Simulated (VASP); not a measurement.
The system is TePb.

```
CELL_PARAMETERS angstrom
0.00000 3.29437 3.29437
3.29437 0.00000 3.29437
3.29437 3.29437 0.00000
ATOMIC_POSITIONS crystal
Pb 0.00000 0.00000 0.00000
Te 0.50000 0.50000 0.50000
```

Base run:

* Program: VASP 6.6.1
* Functional: BLYP
* Potentials or basis: VASP PAW PBE potentials, release 64 (Pb_d, Te)
* Cutoff: 520 eV
* k mesh: 7 × 7 × 7
* Occupations: fermi-dirac, width 0.05 eV
* Spin: no spin polarisation

Its results: pressure 2.6 GPa.

The run is repeated on the same cell with these changes: functional from BLYP to BHLYP; k mesh from 7 × 7 × 7 to 4 × 4 × 4. What comes out?

Pressure 0.3 GPa.

Several settings changed at once.

Caveats: the PAW data sets were made with another functional, which shifts forces and pressure a little.

Cost: of two timed runs behind this (inputs of 2 atoms), the shorter needed 17 s of wall time and the longer 17 min, on one MPI rank of AMD EPYC 7R13 (Zen 3) or Intel Xeon 6975P-C (Granite Rapids). The hosts were shared, so the times are rough.
